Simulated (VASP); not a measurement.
Set up this calculation in VASP 6.6.1, as the native input.

| Quantity | Value |
| --- | --- |
| Task | single point |
| Functional | PBEsol |
| Potentials or basis | VASP PAW PBE potentials, release 64 (Cu, Al) |
| Cutoff | 520 eV |
| k mesh | 7 × 7 × 7 |
| Occupations | fermi-dirac, width 0.05 eV |
| Spin | no spin polarisation |
| Dipole correction | no |
| Further INCAR settings | ALGO = Normal; EDIFF = 1e-07; NBANDS = 26 |

The structure of Al2Cu lies in POSCAR:

```
Al2Cu
1.0
   -2.9970744119      2.9970744119      2.4150026092
    2.9970744119     -2.9970744119      2.4150026092
    2.9970744119      2.9970744119     -2.4150026092
Cu Al
2 4
Direct
    0.2500000000      0.2500000000      0.0000000000
    0.7500000000      0.7500000000      0.0000000000
    0.3410910959      0.1589089041      0.5000000000
    0.8410910959      0.3410910959      0.1821821918
    0.6589089041      0.8410910959      0.5000000000
    0.1589089041      0.6589089041      0.8178178082
```

These files were run (other wordings do the same):

INCAR

```
SYSTEM = Al2Cu
PREC     = Accurate       ! precision mode
ENCUT    = 520            ! plane-wave cutoff, eV
EDIFF    = 1E-7           ! SCF threshold, eV
ISMEAR   = -1             ! smearing method
SIGMA    = 0.05           ! smearing width, eV
LREAL    = .False.        ! projectors in reciprocal space
LASPH    = .True.         ! aspherical terms in the spheres
NELM     = 80             ! most SCF steps
ALGO     = Normal         ! electronic algorithm
ISIF     = 2              ! what is computed and relaxed
LWAVE    = .False.        ! write WAVECAR
LCHARG   = .False.        ! write CHGCAR
GGA      = PS             ! functional
NBANDS   = 26             ! bands
```

KPOINTS

```
regular mesh
0
Gamma
  7 7 7
  0 0 0
```

Potentials or basis: VASP PAW PBE potentials, release 64 (Cu, Al).

Launch:

```console
$ cat potpaw_PBE.64/Cu/POTCAR potpaw_PBE.64/Al/POTCAR > POTCAR
$ mpirun -np 1 vasp_std > vasp.out
```

Results of the run:

```yaml
Pressure: 0.2 GPa
Band_gap_on_the_k_mesh: zero (bands 17 and 18 overlap by 3.68 eV)
```

Caveat: the PAW data sets were made with another functional, which shifts forces and pressure a little.

It took 69 s on 1 thread of Intel(R) Xeon(R) Platinum 8488C (Sapphire Rapids) (shared host), peak memory 0.24 GiB.
